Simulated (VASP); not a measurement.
# Al5InAs6 (R3) in VASP: further runs

The runs below take Al5InAs6 through single point, relaxation of cell and atoms, with PBE.

Everything below comes from runs of VASP 6.6.1. Logs are shortened: lines on timing, memory, paths and dates and some standing lists are left out, and cuts for length are marked.

## 1. The cell of the first run

The structure is trigonal, space group R3 (No. 146). Conventional cell: a = 6.696 Å, b = 6.696 Å, c = 19.069 Å, α = 90.00°, β = 90.00°, γ = 120.00°. Within 3.1 Å of Al (site symmetry 1) lie 4 As at 2.37 to 2.38 Å. Al (site symmetry 3) has 4 As at 2.37 to 2.38 Å within 3.1 Å. Within 3.1 Å of Al (site symmetry 3) lie 4 As at 2.37 to 2.38 Å. Within 3.1 Å of In (site symmetry 3) lie 4 As at 2.37 to 2.38 Å. Within 3.1 Å of As (site symmetry 1) lie 3 Al at 2.37 to 2.38 Å and 1 In at 2.37 Å. Within 3.1 Å of As (site symmetry 3) lie 4 Al at 2.37 to 2.38 Å. Within 3.1 Å of As (site symmetry 3) lie 3 Al at 2.37 Å and 1 In at 2.38 Å. Within 3.1 Å of As (site symmetry 3) lie 4 Al at 2.37 to 2.38 Å.

## 2. Single point, PBE

INCAR

```
PREC = Accurate ; ENCUT = 520
EDIFF = 1E-6 ; ISMEAR = 0
SIGMA = 0.1 ; LREAL = False
LASPH = True ; NELM = 100
ALGO = Normal ; ISIF = 2
LWAVE = False ; LCHARG = True
GGA = PE ; LELF = True
LVHAR = True ; NBANDS = 41
```

KPOINTS

```
regular mesh
0
Gamma
  3 3 3
```

POSCAR

```
Al5InAs6
1.0
    3.3480581200      1.9330022600      6.3564685600
   -3.3480581200      1.9330022600      6.3564685600
    0.0000000000     -3.8660045200      6.3564685600
Al In As
5 1 6
Direct
    0.8331372900      0.1664706300      0.4998039600
    0.1664706300      0.4998039600      0.8331372900
    0.4998039600      0.8331372900      0.1664706300
    0.9998039600      0.9998039600      0.9998039600
    0.6664706300      0.6664706300      0.6664706300
    0.3331372900      0.3331372900      0.3331372900
    0.7083627200      0.0416960500      0.3750293900
    0.0416960500      0.3750293900      0.7083627200
    0.3750293900      0.7083627200      0.0416960500
    0.8750293900      0.8750293900      0.8750293900
    0.2083627200      0.2083627200      0.2083627200
    0.5416960500      0.5416960500      0.5416960500
```

Potentials or basis: VASP PAW PBE potentials, release 64 (Al, In_d, As).

On the command line:

```bash
> cat potpaw_PBE.64/Al/POTCAR potpaw_PBE.64/In_d/POTCAR potpaw_PBE.64/As/POTCAR > POTCAR
> mpirun -np 1 vasp_std > vasp.out
```

OUTCAR:

```text
PREC = Accurate
   ENCUT = 520
   EDIFF = 1E-6
   ISMEAR = 0
   LREAL = False
   LASPH = True
   NELM = 100
   ISIF = 2
   GGA = PE

 ion  position               nearest neighbor table
   1  0.833  0.166  0.500-  12 2.37  11 2.37  10 2.37   7 2.38
   2  0.166  0.500  0.833-  12 2.37  11 2.37  10 2.37   8 2.38
   3  0.500  0.833  0.166-  12 2.37  11 2.37  10 2.37   9 2.38
   4  1.000  1.000  1.000-   9 2.37   8 2.37   7 2.37  10 2.38
   5  0.666  0.666  0.666-   8 2.37   7 2.37   9 2.37  12 2.38
   6  0.333  0.333  0.333-   7 2.37   8 2.37   9 2.37  11 2.38
   7  0.708  0.042  0.375-   5 2.37   4 2.37   6 2.37   1 2.38
   8  0.042  0.375  0.708-   5 2.37   4 2.37   6 2.37   2 2.38
   9  0.375  0.708  0.042-   5 2.37   4 2.37   6 2.37   3 2.38
  10  0.875  0.875  0.875-   2 2.37   1 2.37   3 2.37   4 2.38
  11  0.208  0.208  0.208-   3 2.37   2 2.37   1 2.37   6 2.38
  12  0.542  0.542  0.542-   1 2.37   2 2.37   3 2.37   5 2.38

  LATTYP: Found a trigonal (rhomboedric) cell.
 ALAT       =     7.4398039938
 COS(alpha) =     0.5949645968

  Lattice vectors:

 A1 = (   3.3480581200,   1.9330022600,   6.3564685600)
 A2 = (  -3.3480581200,   1.9330022600,   6.3564685600)
 A3 = (   0.0000000000,  -3.8660045200,   6.3564685600)

Analysis of symmetry for initial positions (statically):
=====================================================================
 Subroutine PRICEL returns:
 Original cell was already a primitive cell.

 Routine SETGRP: Setting up the symmetry group for a
 trigonal (rhombohedral) supercell.

 Subroutine GETGRP returns: Found  3 space group operations
 (whereof  3 operations were pure point group operations)
 out of a pool of 12 trial point group operations.

The static configuration has the point symmetry C_3 .

Analysis of symmetry for dynamics (positions and initial velocities):
=====================================================================
 Subroutine PRICEL returns:
 Original cell was already a primitive cell.

 Routine SETGRP: Setting up the symmetry group for a
 trigonal (rhombohedral) supercell.

 Subroutine GETGRP returns: Found  3 space group operations
 (whereof  3 operations were pure point group operations)
 out of a pool of 12 trial point group operations.

The dynamic configuration has the point symmetry C_3 .

 Subroutine INISYM returns: Found  3 space group operations
 (whereof  3 operations are pure point group operations),
 and found     1 'primitive' translations

----------------------------------------------------------------------------------------

                                     Primitive cell

  volume of cell :     246.8269

  direct lattice vectors                    reciprocal lattice vectors
     3.348058120  1.933002260  6.356468560     0.149340299  0.086221662  0.052440019
    -3.348058120  1.933002260  6.356468560    -0.149340299  0.086221662  0.052440019
     0.000000000 -3.866004520  6.356468560     0.000000000 -0.172443323  0.052440019

  length of vectors
     7.439803994  7.439803994  7.439803996     0.180240549  0.180240549  0.180240548

  position of ions in fractional coordinates (direct lattice)
     0.833137290  0.166470630  0.499803960
     0.166470630  0.499803960  0.833137290
     0.499803960  0.833137290  0.166470630
     0.999803960  0.999803960  0.999803960
     0.666470630  0.666470630  0.666470630
     0.333137290  0.333137290  0.333137290
     0.708362720  0.041696050  0.375029390
     0.041696050  0.375029390  0.708362720
     0.375029390  0.708362720  0.041696050
     0.875029390  0.875029390  0.875029390
     0.208362720  0.208362720  0.208362720
     0.541696050  0.541696050  0.541696050

  ion indices of the primitive-cell ions
   primitive index   ion index
                 1           1
                 2           2
                 3           3
                 4           4
                 5           5
                 6           6
                 7           7
                 8           8
                 9           9
                10          10
                11          11
                12          12

----------------------------------------------------------------------------------------

 KPOINTS: regular mesh

Automatic generation of k-mesh.
 Grid dimensions read from file:
 generate k-points for:    3    3    3

 Generating k-lattice:

  Cartesian coordinates                     Fractional coordinates (reciprocal lattice)
     0.049780100  0.028740554  0.017480006     0.333333333  0.000000000  0.000000000
    -0.049780100  0.028740554  0.017480006     0.000000000  0.333333333  0.000000000
     0.000000000 -0.057481108  0.017480006     0.000000000  0.000000000  0.333333333

  Length of vectors
     0.060080183  0.060080183  0.060080183

  Shift w.r.t. Gamma in fractional coordinates (k-lattice)
     0.000000000  0.000000000  0.000000000

 Subroutine IBZKPT returns following result:
 ===========================================

 Found      6 irreducible k-points:

 Following reciprocal coordinates:
            Coordinates               Weight
  0.000000  0.000000  0.000000      1.000000
  0.333333 -0.000000  0.000000      6.000000
  0.333333  0.333333  0.000000      6.000000
 -0.333333  0.333333  0.000000      6.000000
  0.333333  0.333333  0.333333      2.000000
 -0.333333  0.333333  0.333333      6.000000
   k-points           NKPTS =      6   k-points in BZ     NKDIM =      6   number of bands    NBANDS=     41
   number of dos      NEDOS =    301   number of ions     NIONS =     12
   total plane-waves  NPLWV = 175616
   dimension x,y,z NGX =    56 NGY =   56 NGZ =   56
   dimension x,y,z NGXF=   112 NGYF=  112 NGZF=  112
   ions per type =               5   1   6
   NGX,Y,Z   is equivalent  to a cutoff of  12.51, 12.51, 12.51 a.u.
   NGXF,Y,Z  is equivalent  to a cutoff of  25.03, 25.03, 25.03 a.u.
 SYSTEM =  unknown system
   PREC   = accura    normal or accurate (medium, high low for compatibility)
   ISTART =      0    job   : 0-new  1-cont  2-samecut
   ICHARG =      2    charge: 1-file 2-atom 10-const
   ISPIN  =      1    spin polarized calculation?
   LNONCOLLINEAR =      F non collinear calculations
   LSORBIT =      F    spin-orbit coupling
   LASPH  =      T    aspherical Exc in radial PAW
   ENCUT  =  520.0 eV  38.22 Ry    6.18 a.u.  13.83 13.83 13.83*2*pi/ulx,y,z
   NELM   =    100;   NELMIN=  2; NELMDL= -5     # of ELM steps
   EDIFF  = 0.1E-05   stopping-criterion for ELM
   LREAL  =      F    real-space projection
   EDIFFG = 0.1E-04   stopping-criterion for IOM
   NSW    =      0    number of steps for IOM
   IBRION =     -1    ionic relax: 0-MD 1-quasi-New 2-CG
   NFREE  =      0    steps in history (QN), initial steepest desc. (CG)
   ISIF   =      2    stress and relaxation
   ISYM   =      2    0-nonsym 1-usesym 2-fastsym
   POTIM  = 0.5000    time-step for ionic-motion
   TEBEG  =    0.0;   TEEND  =   0.0 temperature during run
   PSTRESS=    0.0 pullay stress
   NELECT =      58.0000    total number of electrons
   NUPDOWN=      -1.0000    fix difference up-down
   EMIN   =  10.00;   EMAX   =-10.00  energy-range for DOS
   EFERMI =   0.00;   METHOD = LEGACY
   ISMEAR =     0;   SIGMA  =   0.10  broadening in eV -4-tet -1-fermi 0-gaus
   EFERMI_NEDOS =   21; number of points for ismear=-14 and -15
   IALGO  =     38    algorithm
   IMIX   =      4    mixing-type and parameters
     AMIX     =   0.40;   BMIX     =  1.00
     AMIX_MAG =   1.60;   BMIX_MAG =  1.00
  volume/ion in A,a.u.               =      20.57       138.81
  Fermi-wavevector in a.u.,A,eV,Ry     =   1.010229  1.909057 13.885608  1.020563
  Thomas-Fermi vector in A             =   2.143206
   LORBIT       =      0    0 simple, 1 ext, 2 COOP (PROOUT), +10 PAW based schemes
   GGA     = PE    functional components
   LHFCALC =     F    Hartree Fock is set to
   AEXX    =    0.0000 exact exchange contribution
   IVDW    =     0    specifies the selected vdW correction
   LEPSILON=     F    determine dielectric tensor
   LRPA    =     F    only Hartree local field effects (RPA)
 non-spin polarized calculation
 Gauss-broadening in eV      SIGMA  =   0.10
  energy-cutoff  :      520.00
  volume of cell :      246.83
 maximum number of plane-waves:      6683
   NGX = 27   NGY = 27   NGZ = 27

 number of electron      58.0000001 magnetization

 Free energy of the ion-electron system (eV)
  ---------------------------------------------------
  ext. energy  EPLUGINS =         0.00000000
  ---------------------------------------------------
  free energy    TOTEN  =       -51.95458729 eV

  energy without entropy =      -51.95458729  energy(sigma->0) =      -51.95458729

 E-fermi :   5.9195     XC(G=0):  -9.5936

 val. band max:        5.4248182435   @ k =   0.0000   0.0000   0.0000
 cond. band min:       7.2155535630   @ k =  -0.3333   0.3333   0.0000
 fundamental gap:      1.7907353195
 Fermi energy:         5.9195148439

 k-point     1 :       0.0000    0.0000    0.0000
  band No.  band energies     occupation
      1      -9.4352      2.00000
      2      -9.4352      2.00000
      3      -9.4315      2.00000
      4      -9.1224      2.00000
      5      -9.1224      2.00000
      6      -7.4675      2.00000
[... 33 lines left out ...]
     40       9.9641      0.00000
     41      11.1984      0.00000

 k-point     2 :       0.3333   -0.0000    0.0000
  band No.  band energies     occupation
      1      -9.4401      2.00000
      2      -9.4380      2.00000
      3      -9.4275      2.00000
      4      -9.1227      2.00000
      5      -9.1220      2.00000
      6      -7.0513      2.00000
[... 165 lines left out ...]
     40      10.6864      0.00000
     41      11.2601      0.00000

 k-point     6 :      -0.3333    0.3333    0.3333
  band No.  band energies     occupation
      1      -9.4422      2.00000
      2      -9.4380      2.00000
      3      -9.4273      2.00000
      4      -9.1225      2.00000
      5      -9.1221      2.00000
      6      -6.5991      2.00000
[... 33 lines left out ...]
     40      10.1151      0.00000
     41      10.2953      0.00000

------------------------ aborting loop because EDIFF is reached ----------------------------------------

  FORCE on cell =-STRESS in cart. coord.  units (eV):
  Direction    XX          YY          ZZ          XY          YZ          ZX
  --------------------------------------------------------------------------------------
  -------------------------------------------------------------------------------------
  Total       25.8705421     25.8705422     26.1694291      0.0000000      0.0000000      0.0000000
  in kB      167.9281902    167.9281907    169.8682948      0.0000002      0.0000000      0.0000000
  external PRESSURE =     168.5748919 kB  Pullay stress =       0.0000000 kB

 VOLUME and BASIS-vectors are now :
 -----------------------------------------------------------------------------
  energy-cutoff  :      520.00
  volume of cell :      246.83
      direct lattice vectors                 reciprocal lattice vectors
     3.348058120  1.933002260  6.356468560     0.149340299  0.086221662  0.052440019
    -3.348058120  1.933002260  6.356468560    -0.149340299  0.086221662  0.052440019
     0.000000000 -3.866004520  6.356468560     0.000000000 -0.172443323  0.052440019

 POSITION                                       TOTAL-FORCE (eV/Angst)
 -----------------------------------------------------------------------------------
      2.23204      0.00000      9.53096         0.058797      0.028590     -0.072713
     -1.11602     -1.93300      9.53096        -0.004638     -0.065215     -0.072713
     -1.11602      1.93300      9.53096        -0.054158      0.036624     -0.072713
      0.00000      0.00000     19.06567        -0.000000      0.000000      0.064207
      0.00000      0.00000     12.70920        -0.000000     -0.000000      0.073490
      0.00000      0.00000      6.35273        -0.000000      0.000000     -0.166918
      2.23204     -0.00000      7.15159         2.122305     -0.009237      0.772717
     -1.11602     -1.93300      7.15159        -1.069152     -1.833352      0.772717
     -1.11602      1.93300      7.15159        -1.053153      1.842588      0.772717
      0.00000      0.00000     16.68629        -0.000000      0.000000      0.062039
      0.00000      0.00000      3.97335        -0.000000      0.000000     -2.153411
      0.00000      0.00000     10.32982        -0.000000      0.000000      0.020579
 -----------------------------------------------------------------------------------
    total drift:                               -0.000000     -0.000000      0.001412

  FREE ENERGIE OF THE ION-ELECTRON SYSTEM (eV)
  ---------------------------------------------------
  free  energy   TOTEN  =       -51.9545872907 eV

  energy  without entropy=      -51.9545872907  energy(sigma->0) =      -51.95458729
```

Run time: 70 s. Hardware: 1 thread of AMD EPYC 9R45 (Zen 5), shared host; peak memory 0.41 GiB.

What came out:

```
Free energy            : -51.9546 eV
Pressure               : 16.9 GPa
Largest force          : 2.259 eV/Å
Band gap on the k mesh : 1.79 eV (least direct gap 1.98 eV)
```

Forces in eV/Å, atoms in the order of the input:
```
Al   0.059  0.029 -0.073
Al  -0.005 -0.065 -0.073
Al  -0.054  0.037 -0.073
Al   0.000  0.000  0.064
Al   0.000  0.000  0.073
In   0.000  0.000 -0.167
As   2.122 -0.009  0.773
As  -1.069 -1.833  0.773
As  -1.053  1.843  0.773
As   0.000  0.000  0.062
As   0.000  0.000 -2.153
As   0.000  0.000  0.021
```

Stress tensor (GPa, compression positive):
```
16.79  0.00  0.00
 0.00 16.79  0.00
 0.00  0.00 16.99
```

Caveat: the cell stands under pressure; spin-orbit coupling is left out, which moves the levels of the heavy elements; forces of over 1 eV/Å act on the atoms, so gaps and moduli don't describe the material at rest. A k mesh can miss the band edges.

## 3. Single point, PBE

This run uses another cell than the first one, of 24.32 Å³/atom.

INCAR

```
SYSTEM = Al5InAs6
PREC = Accurate
ENCUT = 520
EDIFF = 1E-6
ISMEAR = 0
SIGMA = 0.1
LREAL = .FALSE.
LASPH = .TRUE.
NELM = 80
ALGO = Normal
ISIF = 2
LWAVE = .FALSE.
LCHARG = .FALSE.
GGA = PE
NBANDS = 41
```

KPOINTS

```
regular mesh
0
G
  3 3 3
  0 0 0
```

POSCAR

```
Al5InAs6
1.0
    3.5393417968      2.0434399391      6.7263095792
   -3.5393417968      2.0434399391      6.7263095792
    0.0000000000     -4.0868798783      6.7263095792
Al In As
5 1 6
Direct
    0.8334212107      0.1624322236      0.5038899986
    0.1624322236      0.5038899986      0.8334212107
    0.5038899986      0.8334212107      0.1624322236
    1.0014027730      1.0014027730      1.0014027730
    0.6643057655      0.6643057655      0.6643057655
    0.3332825700      0.3332825700      0.3332825700
    0.7271874812      0.0233913524      0.3799322938
    0.0233913524      0.3799322938      0.7271874812
    0.3799322938      0.7271874812      0.0233913524
    0.8775455285      0.8775455285      0.8775455285
    0.2024451842      0.2024451842      0.2024451842
    0.5397636984      0.5397636984      0.5397636984
```

Potentials or basis: VASP PAW PBE potentials, release 64 (Al, In_d, As).

On the command line:

```bash
> cat potpaw_PBE.64/Al/POTCAR potpaw_PBE.64/In_d/POTCAR potpaw_PBE.64/As/POTCAR > POTCAR
> mpirun -np 1 vasp_std > vasp.out
```

It took 84 s on 1 thread of AMD EPYC 9R45 (Zen 5), shared host; peak memory 0.48 GiB.

Results (log left out):

```
Free energy            : -54.4847 eV
Pressure               : 0.2 GPa
Largest force          : 0.017 eV/Å
Band gap on the k mesh : 1.35 eV
```

Forces on the atoms (eV/Å):
```
Al   0.003 -0.006  0.003
Al  -0.006  0.001  0.003
Al   0.004  0.005  0.003
Al   0.000  0.000  0.017
Al   0.000  0.000 -0.012
In   0.000  0.000  0.007
As   0.004  0.005 -0.002
As   0.002 -0.006 -0.002
As  -0.006  0.001 -0.002
As   0.000  0.000 -0.014
As   0.000  0.000 -0.009
As   0.000  0.000  0.007
```

Stress tensor (GPa, compression positive):
```
0.25 0.00 0.00
0.00 0.25 0.00
0.00 0.00 0.17
```

Levels at points of the mesh, in eV from the valence-band top:
```csv
k point,band 25,band 26,band 27,band 28,band 29,band 30,band 31,band 32,band 33,band 34
"(0.00, 0.00, 0.00)",-0.97,-0.97,-0.16,0.00,0.00,1.35,1.46,2.99,3.02,3.02
```

Caveat: spin-orbit coupling is left out, which moves the levels of the heavy elements.

(Part 1 of 2 ends here.)
